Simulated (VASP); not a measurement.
Set up this calculation in VASP 6.6.1, as the native input.

```yaml
Task: single point
Functional: PBE
Potentials_or_basis: VASP PAW PBE potentials, release 64 (Na_pv)
Cutoff: 400 eV
k_mesh: 9 × 9 × 4
Occupations: gaussian, width 0.1 eV
Spin: no spin polarisation
Dipole_correction: no
Further_INCAR_settings: ALGO = Normal; EDIFF = 1e-06; NBANDS = 10
```

The structure of Na lies in POSCAR:

```
Na
1.0
    3.0470000000      0.0000000000      0.0000000000
   -1.5235000000      2.6387794053      0.0000000000
    0.0000000000      0.0000000000      7.7780000000
Na
1
Direct
    0.0000000000      0.0000000000      0.5000000000
```

These files were run (other wordings do the same):

INCAR

```
PREC     = Accurate       # precision mode
ENCUT    = 400            # plane-wave cutoff, eV
EDIFF    = 1E-6           # SCF threshold, eV
ISMEAR   = 0              # smearing method
SIGMA    = 0.1            # smearing width, eV
LREAL    = False          # projectors in reciprocal space
LASPH    = True           # aspherical terms in the spheres
NELM     = 120            # most SCF steps
ALGO     = Normal         # electronic algorithm
ISIF     = 2              # what is computed and relaxed
LWAVE    = False          # write WAVECAR
LCHARG   = True           # write CHGCAR
GGA      = PE             # functional
LELF     = True           # ELF
LVHAR    = True         
NBANDS   = 10             # bands
GGA_COMPAT= False
```

KPOINTS

```
regular mesh
0
Gamma
  9 9 4
```

Potentials or basis: VASP PAW PBE potentials, release 64 (Na_pv).

The run is started by

```sh
$ cat potpaw_PBE.64/Na_pv/POTCAR > POTCAR
$ mpirun -np 1 vasp_std > vasp.out
```

It gave:

| Property | Result |
| --- | --- |
| Pressure | 2.3 GPa |

It took 17 s on 1 thread of Intel(R) Xeon(R) Platinum 8375C CPU @ 2.90GHz (Ice Lake) (shared host), peak memory 0.14 GiB.
